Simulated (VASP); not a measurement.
Here is a VASP 6.6.1 calculation.

File INCAR:

```
PREC     = Accurate       # precision mode
ENCUT    = 500            # plane-wave cutoff, eV
EDIFF    = 1E-6           # SCF threshold, eV
ISMEAR   = 0              # smearing method
SIGMA    = 0.01           # smearing width, eV
LREAL    = False          # projectors in reciprocal space
LASPH    = True           # aspherical terms in the spheres
NELM     = 120            # most SCF steps
ALGO     = Normal         # electronic algorithm
ISIF     = 2              # what is computed and relaxed
LWAVE    = False          # write WAVECAR
LCHARG   = False          # write CHGCAR
GGA      = PS             # functional
NBANDS   = 11             # bands
GGA_COMPAT= False
```

KPOINTS

```
regular mesh
0
Gamma
  8 8 8
```

Contents of POSCAR:

```
BP
1.0
    0.0000000000      2.2600702900      2.2600702900
    2.2600702900      0.0000000000      2.2600702900
    2.2600702900      2.2600702900      0.0000000000
B P
1 1
Direct
   -0.0022123206     -0.0022123206     -0.0022123206
    0.7500000000      0.7500000000      0.7500000000
```

Potentials or basis: VASP PAW PBE potentials, release 64 (B, P).

The run is started by

```sh
$ cat potpaw_PBE.64/B/POTCAR potpaw_PBE.64/P/POTCAR > POTCAR
$ mpirun -np 1 vasp_std > vasp.out
```

Q: Estimate the band gap on the k mesh.

A: 1.07 eV, indirect (least direct gap 3.24 eV).

Q: What does it give for the pressure?

A: 0.2 GPa.

Q: Predict the largest force.

A: 0.346 eV/Å.

Stress tensor (GPa, compression positive):
```
0.16 0.58 0.58
0.58 0.16 0.58
0.58 0.58 0.16
```

Caveat: the cell differs from its parent crystal (atom 1 moved by [-0.01, -0.01, -0.01] A); the PAW data sets were made with another functional, which shifts forces and pressure a little. A k mesh can miss the band edges.

Time and hardware: the PBEsol single point behind this (2 atoms in its input) needed 13 s of wall time on one MPI rank of Intel Xeon Platinum 8259CL (Skylake/Cascade Lake). The host was shared, so the time is rough.
